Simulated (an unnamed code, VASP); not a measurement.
# Two plane-wave programs on ZrO2

```
Zr O
1.0
     5.12814    0.00000   -0.01999
     0.00000    5.21137    0.00000
    -0.86478    0.00000    5.22420
Zr O
4 8
Direct
  0.27718 0.04327 0.20933
  0.72282 0.54327 0.29067
  0.72282 0.95673 0.79067
  0.27718 0.45673 0.70933
  0.44859 0.75773 0.47969
  0.55141 0.25773 0.02031
  0.55141 0.24227 0.52031
  0.44859 0.74227 0.97969
  0.07002 0.33655 0.34126
  0.92998 0.83655 0.15874
  0.92998 0.66345 0.65874
  0.07002 0.16345 0.84126
```

Alike in both runs: functional PBEsol; k mesh 6 × 6 × 6; occupations gaussian, width 0.02 eV; no spin polarisation.

The unnamed code relaxed the structure, and its values are those at the end. VASP's run is a single point on that final structure, the one shown.

|  | VASP | unnamed code |
| --- | --- | --- |
| version | VASP 6.6.1 | unnamed code |
| potentials or method | VASP PAW PBE potentials, release 64 (Zr_sv, O), cutoff 600 eV | scalar-relativistic, plane waves, PAW |
| valence electrons in the cell | 96 | 96 |

```csv
,VASP,unnamed code,unnamed code less VASP
gap on the k mesh at the Fermi level (eV),3.58,3.59,+0.004
least direct gap on the mesh (eV),3.66,3.66,+0.004
pressure (GPa),0.3,0.0,-0.29
rms of the force components (eV/Å),0.011,0.002,-0.0090
```

VASP's potentials were made for PBE, not for PBEsol. The functional is the same, so the differences come from potentials, cutoffs and numerics.

Cost of the runs:

|  | unnamed code | VASP |
| --- | --- | --- |
| wall time | 222 s | not given |
| run on | 4 threads | 1 core |
| processor | Arm Neoverse N1 | Intel Xeon 8259CL |
| launch command | `dft run input.yaml --threads 4 --pin off --max-ram 10240MiB --backend cpu --events-out ev --progress --plain --runs-dir out` | `mpirun -np 1 vasp_std > vasp.out` |

Each run was timed once on a host shared with other jobs, which can slow it. The unnamed code's time covers its whole relaxation, of 10 steps. The unnamed code was a development build. These times show the scale of the cost.
